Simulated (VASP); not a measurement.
# SiC in VASP: a series of runs

The runs below take SiC through single point, with PBE.

All numbers are computed with VASP 6.6.1; they aren't measurements. Logs are shortened: lines on timing, memory, paths and dates and some standing lists are left out, and cuts for length are marked.

**1. The cell of the first run**

The typed cell holds 12 atoms: a = 3.095 Å, b = 3.095 Å, c = 15.185 Å, α = 90.00°, β = 90.00°, γ = 120.00°.

**2. Single point, PBE**

The input, INCAR:

```
SYSTEM = SiC
PREC     = Accurate       ! precision mode
ENCUT    = 520            ! plane-wave cutoff, eV
EDIFF    = 1E-6           ! SCF threshold, eV
ISMEAR   = 0              ! smearing method
SIGMA    = 0.1            ! smearing width, eV
LREAL    = .FALSE.        ! projectors in reciprocal space
LASPH    = .TRUE.         ! aspherical terms in the spheres
NELM     = 60             ! most SCF steps
ALGO     = Normal         ! electronic algorithm
ISIF     = 2              ! what is computed and relaxed
LWAVE    = .FALSE.        ! write WAVECAR
LCHARG   = .FALSE.        ! write CHGCAR
GGA      = PE             ! functional
NBANDS   = 36             ! bands
```

The input, KPOINTS:

```
Automatic mesh
0
G
  8 8 2
  0 0 0
```

The input, POSCAR:

```
SiC
1.0
    1.5474216106     -2.6801718365      0.0000000000
    1.5474216106      2.6801718365      0.0000000000
    0.0000000000      0.0000000000     15.1848130317
Si C
6 6
Direct
    0.1666761845      0.8333238155      0.8577299514
    0.8333238155      0.1666761845      0.3577299514
    0.4999848465      0.5000151535      0.5244683961
    0.5000151535      0.4999848465      0.0244683961
    0.8333482772      0.1666517228      0.6911956360
    0.1666517228      0.8333482772      0.1911956360
    0.5000159569      0.4999840431      0.6498327582
    0.4999840431      0.5000159569      0.1498327582
    0.1666787188      0.8333212812      0.9827157086
    0.8333212812      0.1666787188      0.4827157086
    0.8333408908      0.1666591092      0.8161975497
    0.1666591092      0.8333408908      0.3161975497
```

Potentials or basis: VASP PAW PBE potentials, release 64 (Si, C).

Started as:

```bash
> cat potpaw_PBE.64/Si/POTCAR potpaw_PBE.64/C/POTCAR > POTCAR
> mpirun -np 1 vasp_std > vasp.out
```

OUTCAR:

```text
SYSTEM = SiC
   PREC = Accurate
   ENCUT = 520
   EDIFF = 1E-6
   ISMEAR = 0
   LREAL = .FALSE.
   LASPH = .TRUE.
   NELM = 60
   ISIF = 2
   GGA = PE

 ion  position               nearest neighbor table
   1  0.167  0.833  0.858-  11 1.89  11 1.89  11 1.89   9 1.90   5 3.10   5 3.10   5 3.10   4 3.10
                             4 3.10   4 3.10
   2  0.833  0.167  0.358-  12 1.89  12 1.89  12 1.89  10 1.90   6 3.10   6 3.10   6 3.10   3 3.10
                             3 3.10   3 3.10
   3  0.500  0.500  0.524-  10 1.90  10 1.90  10 1.90   7 1.90   5 3.10   5 3.10   5 3.10   2 3.10
                             2 3.10   2 3.10
   4  0.500  0.500  0.024-   9 1.90   9 1.90   9 1.90   8 1.90   6 3.10   6 3.10   6 3.10   1 3.10
                             1 3.10   1 3.10
   5  0.833  0.167  0.691-   7 1.89   7 1.89   7 1.89  11 1.90   1 3.10   1 3.10   1 3.10   3 3.10
                             3 3.10   3 3.10
   6  0.167  0.833  0.191-   8 1.89   8 1.89   8 1.89  12 1.90   2 3.10   2 3.10   2 3.10   4 3.10
                             4 3.10   4 3.10
   7  0.500  0.500  0.650-   5 1.89   5 1.89   5 1.89   3 1.90
   8  0.500  0.500  0.150-   6 1.89   6 1.89   6 1.89   4 1.90
   9  0.167  0.833  0.983-   4 1.90   4 1.90   4 1.90   1 1.90
  10  0.833  0.167  0.483-   3 1.90   3 1.90   3 1.90   2 1.90
  11  0.833  0.167  0.816-   1 1.89   1 1.89   1 1.89   5 1.90
  12  0.167  0.833  0.316-   2 1.89   2 1.89   2 1.89   6 1.90

  LATTYP: Found a hexagonal cell.
 ALAT       =     3.0948432212
 C/A-ratio  =     4.9064886155

  Lattice vectors:

 A1 = (   3.0948432212,   0.0000000000,   0.0000000000)
 A2 = (  -1.5474216106,   2.6801718365,   0.0000000000)
 A3 = (   0.0000000000,   0.0000000000,  15.1848130317)

Analysis of symmetry for initial positions (statically):
=====================================================================
 Subroutine PRICEL returns:
 Original cell was already a primitive cell.

 Routine SETGRP: Setting up the symmetry group for a
 hexagonal supercell.

 Subroutine GETGRP returns: Found  4 space group operations
 (whereof  2 operations were pure point group operations)
 out of a pool of 24 trial point group operations.

The static configuration has the point symmetry C_1h.
 The point group associated with its full space group is C_2v.

Analysis of symmetry for dynamics (positions and initial velocities):
=====================================================================
 Subroutine PRICEL returns:
 Original cell was already a primitive cell.
[... 141 lines left out ...]
   NUPDOWN=      -1.0000    fix difference up-down
   EMIN   =  10.00;   EMAX   =-10.00  energy-range for DOS
   EFERMI =   0.00;   METHOD = LEGACY
   ISMEAR =     0;   SIGMA  =   0.10  broadening in eV -4-tet -1-fermi 0-gaus
   EFERMI_NEDOS =   21; number of points for ismear=-14 and -15
   IALGO  =     38    algorithm
   IMIX   =      4    mixing-type and parameters
     AMIX     =   0.40;   BMIX     =  1.00
     AMIX_MAG =   1.60;   BMIX_MAG =  1.00
  volume/ion in A,a.u.               =      10.50        70.83
  Fermi-wavevector in a.u.,A,eV,Ry     =   1.186911  2.242937 19.167328  1.408759
  Thomas-Fermi vector in A             =   2.323074
   LORBIT       =      0    0 simple, 1 ext, 2 COOP (PROOUT), +10 PAW based schemes
   GGA     = PE    functional components
   LHFCALC =     F    Hartree Fock is set to
   AEXX    =    0.0000 exact exchange contribution
   IVDW    =     0    specifies the selected vdW correction
   LEPSILON=     F    determine dielectric tensor
   LRPA    =     F    only Hartree local field effects (RPA)
 non-spin polarized calculation
 Gauss-broadening in eV      SIGMA  =   0.10
  energy-cutoff  :      520.00
  volume of cell :      125.95
 maximum number of plane-waves:      3444
   NGX = 11   NGY = 11   NGZ = 57

 number of electron      48.0000002 magnetization

 Free energy of the ion-electron system (eV)
  ---------------------------------------------------
  ext. energy  EPLUGINS =         0.00000000
  ---------------------------------------------------
  free energy    TOTEN  =       -90.37023476 eV

  energy without entropy =      -90.37023476  energy(sigma->0) =      -90.37023476

 E-fermi :   8.4620     XC(G=0): -11.2915

 val. band max:        7.9915863897   @ k =   0.0000   0.0000   0.0000
 cond. band min:      10.0209237198   @ k =   0.5000   0.0000   0.0000
 fundamental gap:      2.0293373302
 Fermi energy:         8.4619770035

 k-point     1 :       0.0000    0.0000    0.0000
  band No.  band energies     occupation
      1      -7.3513      2.00000
      2      -6.8377      2.00000
      3      -6.7987      2.00000
      4      -5.3257      2.00000
      5      -5.2963      2.00000
      6      -3.8380      2.00000
[... 925 lines left out ...]
     35      15.9409      0.00000
     36      15.9409      0.00000

 [... further k-points ...]

------------------------ aborting loop because EDIFF is reached ----------------------------------------

  FORCE on cell =-STRESS in cart. coord.  units (eV):
  Direction    XX          YY          ZZ          XY          YZ          ZX
  --------------------------------------------------------------------------------------
  -------------------------------------------------------------------------------------
  Total       -0.0024415      0.0031079      0.0047890      0.0000000      0.0000000      0.0000000
  in kB       -0.0310564      0.0395339      0.0609176      0.0000000      0.0000000      0.0000000
  external PRESSURE =       0.0231317 kB  Pullay stress =       0.0000000 kB

 VOLUME and BASIS-vectors are now :
 -----------------------------------------------------------------------------
  energy-cutoff  :      520.00
  volume of cell :      125.95
      direct lattice vectors                 reciprocal lattice vectors
     1.547421611 -2.680171837  0.000000000     0.323118145 -0.186555203  0.000000000
     1.547421611  2.680171837  0.000000000     0.323118145  0.186555203  0.000000000
     0.000000000  0.000000000 15.184813032     0.000000000  0.000000000  0.065855272

 POSITION                                       TOTAL-FORCE (eV/Angst)
 -----------------------------------------------------------------------------------
      1.54742      1.78673     13.02447         0.000000      0.000060     -0.012599
      1.54742     -1.78673      5.43206         0.000000     -0.000060     -0.012599
      1.54742      0.00008      7.96395         0.000000     -0.000606      0.008578
      1.54742     -0.00008      0.37155         0.000000      0.000606      0.008578
      1.54742     -1.78686     10.49568         0.000000     -0.000031      0.005805
      1.54742      1.78686      2.90327         0.000000      0.000031      0.005805
      1.54742     -0.00009      9.86759         0.000000      0.000627     -0.002944
      1.54742      0.00009      2.27518         0.000000     -0.000627     -0.002944
      1.54742      1.78672     14.92235         0.000000     -0.000154     -0.006848
      1.54742     -1.78672      7.32995         0.000000      0.000154     -0.006848
      1.54742     -1.78682     12.39381         0.000000     -0.000133      0.008009
      1.54742      1.78682      4.80140         0.000000      0.000133      0.008009
 -----------------------------------------------------------------------------------
    total drift:                                0.000000      0.000000      0.000725

  FREE ENERGIE OF THE ION-ELECTRON SYSTEM (eV)
  ---------------------------------------------------
  free  energy   TOTEN  =       -90.3702347567 eV

  energy  without entropy=      -90.3702347567  energy(sigma->0) =      -90.37023476
```

stdout:

```text
POSCAR found type information on POSCAR SiC
 POSCAR found :  2 types and      12 ions
 scaLAPACK will be used
 -----------------------------------------------------------------------------
|                                                                             |
|           W    W    AA    RRRRR   N    N  II  N    N   GGGG   !!!           |
|           W    W   A  A   R    R  NN   N  II  NN   N  G    G  !!!           |
[... 18 lines left out ...]
 -----------------------------------------------------------------------------

 LDA part: xc-table for (Slater+PW92), standard interpolation
 POSCAR, INCAR and KPOINTS ok, starting setup
 FFT: planning ... GRIDC
 FFT: planning ... GRID_SOFT
 FFT: planning ... GRID
 WAVECAR not read
 entering main loop
```

Run time: 3.6 min. Hardware: 1 thread of Intel Xeon 8481C, shared host; peak memory 0.32 GiB.

What came out:

* Free energy: -90.3702 eV
* Pressure: 0.0 GPa
* Largest force: 0.013 eV/Å
* Band gap on the k mesh: 2.03 eV (least direct gap 3.12 eV)

Forces on the atoms (eV/Å):
```
Si   0.000  0.000 -0.013
Si   0.000  0.000 -0.013
Si   0.000 -0.001  0.009
Si   0.000  0.001  0.009
Si   0.000  0.000  0.006
Si   0.000  0.000  0.006
C    0.000  0.001 -0.003
C    0.000 -0.001 -0.003
C    0.000  0.000 -0.007
C    0.000  0.000 -0.007
C    0.000  0.000  0.008
C    0.000  0.000  0.008
```

Levels at points of the mesh, in eV from the valence-band top:
```tsv
k point	band 22	band 23	band 24	band 25	band 26	band 27
(0.00, 0.00, 0.00)	-0.03	0.00	0.00	5.05	5.22	5.63
(0.50, 0.00, 0.00)	-1.77	-1.65	-1.10	2.03	2.21	3.19
(0.50, 0.50, 0.00)	-1.77	-1.65	-1.10	2.03	2.21	3.19
(0.00, 0.00, 0.50)	-0.10	-0.10	-0.10	5.12	5.12	5.86
(0.50, 0.00, 0.50)	-1.70	-1.30	-1.30	2.07	2.07	3.41
(0.50, 0.50, 0.50)	-1.70	-1.30	-1.30	2.07	2.07	3.41
```

**3. Single point, PBE**

The input, INCAR:

```
  PREC = Accurate
  ENCUT = 520
  EDIFF = 1E-6
  ISMEAR = 0
  SIGMA = 0.02
  LREAL = F
  LASPH = T
  NELM = 100
  ALGO = Normal
  ISIF = 2
  LWAVE = F
  LCHARG = F
  GGA = PE
  NBANDS = 36
```

The input, KPOINTS:

```
Automatic mesh
0
Gamma
  12 12 2
```

The input, POSCAR:

```
SiC
1.0
    1.5474176149     -2.6802318445      0.0000000000
    1.5474176149      2.6802318445      0.0000000000
    0.0000000000      0.0000000000     15.1864630354
Si C
6 6
Direct
    0.1666625989      0.8333374011      0.8577086565
    0.8333374011      0.1666625989      0.3577086565
    0.5000001063      0.4999998937      0.5244818337
    0.4999998937      0.5000001063      0.0244818337
    0.8333309361      0.1666690639      0.6912147306
    0.1666690639      0.8333309361      0.1912147306
    0.5000013121      0.4999986879      0.6498371862
    0.4999986879      0.5000013121      0.1498371862
    0.1666670447      0.8333329553      0.9826927788
    0.8333329553      0.1666670447      0.4826927788
    0.8333306217      0.1666693783      0.8162048141
    0.1666693783      0.8333306217      0.3162048141
```

Potentials or basis: VASP PAW PBE potentials, release 64 (Si, C).

Started as:

```bash
> cat potpaw_PBE.64/Si/POTCAR potpaw_PBE.64/C/POTCAR > POTCAR
> mpirun -np 1 vasp_std > vasp.out
```

Run time: 7.2 min. Hardware: 1 thread of Intel Xeon 8481C, shared host; peak memory 0.43 GiB.

It converged, with:

```yaml
Free_energy: -90.3738 eV
Pressure: 0.0 GPa
Band_gap_on_the_k_mesh: 2.03 eV (least direct gap 3.12 eV)
```

Levels at points of the mesh, in eV from the valence-band top:
| k point | band 22 | band 23 | band 24 | band 25 | band 26 | band 27 |
| --- | --- | --- | --- | --- | --- | --- |
| (0.00, 0.00, 0.00) | -0.04 | 0.00 | 0.00 | 5.05 | 5.23 | 5.63 |
| (0.50, 0.00, 0.00) | -1.77 | -1.65 | -1.10 | 2.03 | 2.21 | 3.19 |
| (0.50, 0.50, 0.00) | -1.77 | -1.65 | -1.10 | 2.03 | 2.21 | 3.19 |
| (0.00, 0.00, 0.50) | -0.10 | -0.10 | -0.10 | 5.12 | 5.12 | 5.86 |
| (0.50, 0.00, 0.50) | -1.70 | -1.30 | -1.30 | 2.07 | 2.07 | 3.41 |
| (0.50, 0.50, 0.50) | -1.70 | -1.30 | -1.30 | 2.07 | 2.07 | 3.41 |
